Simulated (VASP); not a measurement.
# SiH6O in VASP: further runs

Runs on SiH6O. Level: PBEsol. Tasks: single point.

Program: VASP 6.6.1. These are calculated values, not measurements. Logs are shortened: lines on timing, memory, paths and dates and some standing lists are left out, and cuts for length are marked.

## 1. The cell of the first run

The cell holds a disordered packing, 24 atoms: a = 7.188 Å, b = 7.188 Å, c = 7.188 Å, α = 90.00°, β = 90.00°, γ = 90.00°.

## 2. Single point, PBEsol

File INCAR:

```
SYSTEM = SiH6O
PREC = Accurate ; ENCUT = 520
EDIFF = 1E-6 ; ISMEAR = -1
SIGMA = 0.02 ; LREAL = .FALSE.
LASPH = .TRUE. ; NELM = 120
ALGO = Normal ; ISIF = 2
LWAVE = .FALSE. ; LCHARG = .FALSE.
GGA = PS ; NBANDS = 42
GGA_COMPAT = .FALSE.
```

File KPOINTS:

```
Automatic mesh
0
G
  1 1 1
  0 0 0
```

File POSCAR:

```
SiH6O
1.0
    7.1881890000      0.0000000000      0.0000000000
    0.0000000000      7.1881890000      0.0000000000
    0.0000000000      0.0000000000      7.1881890000
Si H O
3 18 3
Direct
    0.7540981463      0.7649075449     -0.0107537517
    0.3075322588      1.0412636618      0.8800686793
    0.4659866345      0.2229907978      0.4057767541
    0.8093971931      0.9739727211      0.0323586372
    0.9085181261      0.6324541550      0.0565928358
    0.6107379759      0.7369450080      0.1403274177
    0.6109327398      0.7353590731     -0.1717261469
    0.1954038771      1.0443103263      1.0512244461
    0.3750457869      0.8624147195      0.8356485897
    0.1866255882      1.1288239639      0.7360685703
    0.4680316558      1.1964766091      0.9051514923
    0.5300500585      0.0271834811      0.5047168348
    0.4607140964      0.3506585595      0.5728563898
    0.5514323566      0.2405891108      0.2329237587
    0.2750623279      0.1445009306      0.3932005683
    0.9999319717      0.6249000965      0.7667438906
    0.9690340641      0.5964506498      0.5737467393
    0.7980591495      0.0093486690      0.6782515040
    0.9327801481     -0.0223839412      0.5156931739
    0.1219778723      0.4568188176      0.4387196831
   -0.0336246028      0.3247549557      0.4978444501
    0.9398194733      0.6856386219      0.6555615051
    0.8781766868      0.0920259609      0.5814120914
    0.0056342425      0.4255174704      0.3986122235
```

Potentials or basis: VASP PAW PBE potentials, release 64 (Si, H, O).

Run with:

```console
> cat potpaw_PBE.64/Si/POTCAR potpaw_PBE.64/H/POTCAR potpaw_PBE.64/O/POTCAR > POTCAR
> mpirun -np 1 vasp_gam > vasp.out
```

OUTCAR:

```text
SYSTEM = SiH6O
   PREC = Accurate
   ENCUT = 520
   EDIFF = 1E-6
   ISMEAR = -1
   LREAL = .FALSE.
   LASPH = .TRUE.
   NELM = 120
   ISIF = 2
   GGA = PS

 ion  position               nearest neighbor table
   1  0.754  0.765  0.989-   6 1.51   5 1.54   7 1.56   4 1.59
   2  0.308  0.041  0.880-   9 1.41   8 1.47  10 1.49  11 1.62
   3  0.466  0.223  0.406-  14 1.39  15 1.49  13 1.51  12 1.64
   4  0.809  0.974  0.032-   1 1.59
   5  0.909  0.632  0.057-   1 1.54
   6  0.611  0.737  0.140-   1 1.51
   7  0.611  0.735  0.828-   1 1.56
   8  0.195  0.044  0.051-   2 1.47
   9  0.375  0.862  0.836-   2 1.41
[... 10 lines left out ...]
  20  0.122  0.457  0.439-  24 0.91
  21  0.966  0.325  0.498-  24 1.06
  22  0.940  0.686  0.656-  17 0.89  16 1.01
  23  0.878  0.092  0.581-  19 1.03  18 1.08
  24  0.006  0.426  0.399-  20 0.91  21 1.06

  LATTYP: Found a simple cubic cell.
 ALAT       =     7.1881890000

  Lattice vectors:

 A1 = (   7.1881890000,   0.0000000000,   0.0000000000)
 A2 = (   0.0000000000,   7.1881890000,   0.0000000000)
 A3 = (   0.0000000000,   0.0000000000,   7.1881890000)

Analysis of symmetry for initial positions (statically):
=====================================================================
 Subroutine PRICEL returns:
 Original cell was already a primitive cell.

 Routine SETGRP: Setting up the symmetry group for a
 simple cubic supercell.

 Subroutine GETGRP returns: Found  1 space group operations
 (whereof  1 operations were pure point group operations)
 out of a pool of 48 trial point group operations.

The static configuration has the point symmetry C_1 .

Analysis of symmetry for dynamics (positions and initial velocities):
=====================================================================
 Subroutine PRICEL returns:
 Original cell was already a primitive cell.

 Routine SETGRP: Setting up the symmetry group for a
 simple cubic supercell.

 Subroutine GETGRP returns: Found  1 space group operations
 (whereof  1 operations were pure point group operations)
 out of a pool of 48 trial point group operations.

The dynamic configuration has the point symmetry C_1 .

 Subroutine INISYM returns: Found  1 space group operations
 (whereof  1 operations are pure point group operations),
 and found     1 'primitive' translations

----------------------------------------------------------------------------------------

                                     Primitive cell

  volume of cell :     371.4142

  direct lattice vectors                    reciprocal lattice vectors
     7.188189000  0.000000000  0.000000000     0.139117099  0.000000000  0.000000000
     0.000000000  7.188189000  0.000000000     0.000000000  0.139117099  0.000000000
     0.000000000  0.000000000  7.188189000     0.000000000  0.000000000  0.139117099

  length of vectors
     7.188189000  7.188189000  7.188189000     0.139117099  0.139117099  0.139117099

  position of ions in fractional coordinates (direct lattice)
     0.754098146  0.764907545  0.989246248
     0.307532259  0.041263662  0.880068679
     0.465986634  0.222990798  0.405776754
     0.809397193  0.973972721  0.032358637
     0.908518126  0.632454155  0.056592836
     0.610737976  0.736945008  0.140327418
[... 16 lines left out ...]
     0.878176687  0.092025961  0.581412091
     0.005634243  0.425517470  0.398612224

  ion indices of the primitive-cell ions
   primitive index   ion index
                 1           1
                 2           2
                 3           3
                 4           4
                 5           5
                 6           6
[... 16 lines left out ...]
                23          23
                24          24

----------------------------------------------------------------------------------------

 KPOINTS: Automatic mesh

Automatic generation of k-mesh.
 Grid dimensions read from file:
 generate k-points for:    1    1    1

 Generating k-lattice:

  Cartesian coordinates                     Fractional coordinates (reciprocal lattice)
     0.139117099  0.000000000  0.000000000     1.000000000  0.000000000  0.000000000
     0.000000000  0.139117099  0.000000000     0.000000000  1.000000000  0.000000000
     0.000000000  0.000000000  0.139117099     0.000000000  0.000000000  1.000000000

  Length of vectors
     0.139117099  0.139117099  0.139117099

  Shift w.r.t. Gamma in fractional coordinates (k-lattice)
     0.000000000  0.000000000  0.000000000

 Subroutine IBZKPT returns following result:
 ===========================================

 Found      1 irreducible k-points:

 Following reciprocal coordinates:
            Coordinates               Weight
  0.000000  0.000000  0.000000      1.000000
   k-points           NKPTS =      1   k-points in BZ     NKDIM =      1   number of bands    NBANDS=     42
   number of dos      NEDOS =    301   number of ions     NIONS =     24
   total plane-waves  NPLWV = 157464
   dimension x,y,z NGX =    54 NGY =   54 NGZ =   54
   dimension x,y,z NGXF=   108 NGYF=  108 NGZF=  108
   ions per type =               3  18   3
   NGX,Y,Z   is equivalent  to a cutoff of  12.49, 12.49, 12.49 a.u.
   NGXF,Y,Z  is equivalent  to a cutoff of  24.98, 24.98, 24.98 a.u.
 SYSTEM =  SiH6O
   PREC   = accura    normal or accurate (medium, high low for compatibility)
   ISTART =      0    job   : 0-new  1-cont  2-samecut
   ICHARG =      2    charge: 1-file 2-atom 10-const
   ISPIN  =      1    spin polarized calculation?
   LNONCOLLINEAR =      F non collinear calculations
   LSORBIT =      F    spin-orbit coupling
   LASPH  =      T    aspherical Exc in radial PAW
   ENCUT  =  520.0 eV  38.22 Ry    6.18 a.u.  13.37 13.37 13.37*2*pi/ulx,y,z
   NELM   =    120;   NELMIN=  2; NELMDL= -5     # of ELM steps
   EDIFF  = 0.1E-05   stopping-criterion for ELM
   LREAL  =      F    real-space projection
   EDIFFG = 0.1E-04   stopping-criterion for IOM
   NSW    =      0    number of steps for IOM
   IBRION =     -1    ionic relax: 0-MD 1-quasi-New 2-CG
   NFREE  =      0    steps in history (QN), initial steepest desc. (CG)
   ISIF   =      2    stress and relaxation
   ISYM   =      2    0-nonsym 1-usesym 2-fastsym
   POTIM  = 0.5000    time-step for ionic-motion
   TEBEG  =    0.0;   TEEND  =   0.0 temperature during run
   PSTRESS=    0.0 pullay stress
   NELECT =      48.0000    total number of electrons
   NUPDOWN=      -1.0000    fix difference up-down
   EMIN   =  10.00;   EMAX   =-10.00  energy-range for DOS
   EFERMI =   0.00;   METHOD = LEGACY
   ISMEAR =    -1;   SIGMA  =   0.02  broadening in eV -4-tet -1-fermi 0-gaus
   EFERMI_NEDOS =   21; number of points for ismear=-14 and -15
   IALGO  =     38    algorithm
   IMIX   =      4    mixing-type and parameters
     AMIX     =   0.40;   BMIX     =  1.00
     AMIX_MAG =   1.60;   BMIX_MAG =  1.00
  volume/ion in A,a.u.               =      15.48       104.43
  Fermi-wavevector in a.u.,A,eV,Ry     =   0.827693  1.564112  9.321013  0.685075
  Thomas-Fermi vector in A             =   1.939941
   LORBIT       =      0    0 simple, 1 ext, 2 COOP (PROOUT), +10 PAW based schemes
   GGA     = PS    functional components
   LHFCALC =     F    Hartree Fock is set to
   AEXX    =    0.0000 exact exchange contribution
   IVDW    =     0    specifies the selected vdW correction
   LEPSILON=     F    determine dielectric tensor
   LRPA    =     F    only Hartree local field effects (RPA)
 non-spin polarized calculation
  energy-cutoff  :      520.00
  volume of cell :      371.41
 maximum number of plane-waves:      4970
 NGX is ok and might be reduce to    54
   NGX = 27   NGY = 27   NGZ = 27

 number of electron      47.9999992 magnetization

 Free energy of the ion-electron system (eV)
  ---------------------------------------------------
  ext. energy  EPLUGINS =         0.00000000
  ---------------------------------------------------
  free energy    TOTEN  =       -97.18116256 eV

  energy without entropy =      -97.18116256  energy(sigma->0) =      -97.18116256

 E-fermi :  -3.0078     XC(G=0):  -5.7622

 val. band max:       -3.5476856999   @ k =   0.0000   0.0000   0.0000
 cond. band min:       0.8922672723   @ k =   0.0000   0.0000   0.0000
 fundamental gap:      4.4399529722
 Fermi energy:        -3.0078357904

 k-point     1 :       0.0000    0.0000    0.0000
  band No.  band energies     occupation
      1     -23.1530      2.00000
      2     -22.4242      2.00000
      3     -21.6311      2.00000
      4     -10.9389      2.00000
      5     -10.5977      2.00000
      6     -10.1558      2.00000
[... 28 lines left out ...]
     35       4.0621      0.00000
     36       4.2366      0.00000
 [bands above 36 left out]

------------------------ aborting loop because EDIFF is reached ----------------------------------------

  FORCE on cell =-STRESS in cart. coord.  units (eV):
  Direction    XX          YY          ZZ          XY          YZ          ZX
  --------------------------------------------------------------------------------------
  -------------------------------------------------------------------------------------
  Total        3.1839220     -4.4838245      0.2937079     -2.8971352      6.8124938     -1.7382638
  in kB       13.7345535    -19.3419710      1.2669743    -12.4974349     29.3872020     -7.4983864
  external PRESSURE =      -1.4468144 kB  Pullay stress =       0.0000000 kB

 VOLUME and BASIS-vectors are now :
 -----------------------------------------------------------------------------
  energy-cutoff  :      520.00
  volume of cell :      371.41
      direct lattice vectors                 reciprocal lattice vectors
     7.188189000  0.000000000  0.000000000     0.139117099  0.000000000  0.000000000
     0.000000000  7.188189000  0.000000000     0.000000000  0.139117099  0.000000000
     0.000000000  0.000000000  7.188189000     0.000000000  0.000000000  0.139117099

 POSITION                                       TOTAL-FORCE (eV/Angst)
 -----------------------------------------------------------------------------------
      5.42060      5.49830      7.11089        -1.155670      0.630627      1.003805
      2.21060      0.29661      6.32610         0.262318      3.105325      0.246025
      3.34960      1.60290      2.91680        -0.934287     -3.087778      3.536133
      5.81810      7.00110      0.23260        -0.126917     -1.073998     -0.703017
      6.53060      4.54620      0.40680        -0.316941      0.322160     -0.774827
      4.39010      5.29730      1.00870         0.135831      0.039721      0.187865
[... 16 lines left out ...]
      6.31250      0.66150      4.17930        -0.996218     -3.634880      1.214591
      0.04050      3.05870      2.86530        -4.083095     -2.339381      0.925770
 -----------------------------------------------------------------------------------
    total drift:                               -0.000814      0.001349     -0.000447

  FREE ENERGIE OF THE ION-ELECTRON SYSTEM (eV)
  ---------------------------------------------------
  free  energy   TOTEN  =       -97.1811625575 eV

  energy  without entropy=      -97.1811625575  energy(sigma->0) =      -97.18116256
```

Run time: 25 s. Hardware: 1 thread of Intel Xeon 8481C, shared host; peak memory 0.4 GiB.

What came out:

```
Free energy   : -97.1812 eV
Pressure      : -0.1 GPa
Largest force : 6.297 eV/Å
```

Forces on the atoms (eV/Å):
```
Si  -1.156  0.631  1.004
Si   0.262  3.105  0.246
Si  -0.934 -3.088  3.536
H   -0.127 -1.074 -0.703
H   -0.317  0.322 -0.775
H    0.136  0.040  0.188
H    1.313  0.064  0.391
H   -0.150 -0.162  0.467
H    0.500 -1.395 -0.393
H   -0.032 -0.258 -0.182
H   -0.725 -1.208 -0.059
H   -0.033  1.475 -0.775
H    0.324  0.338 -0.601
H    1.066  0.687 -1.729
H   -0.456  0.484 -0.468
H   -0.593  1.048 -0.514
H    0.615 -3.953 -4.863
H    1.580  2.259 -1.905
H   -0.389  1.660  0.678
H    3.897  0.777  0.777
H    0.332  0.976 -1.821
O   -0.033  3.248  5.361
O   -0.996 -3.635  1.215
O   -4.083 -2.339  0.926
```

Caveat: the k points lie up to 0.87 Å⁻¹ apart, too coarse for converged energies, forces and pressures; the atoms stand as in a frame of molecular dynamics; the PAW data sets were made with another functional, which shifts forces and pressure a little.

[end of part 1 of 2]
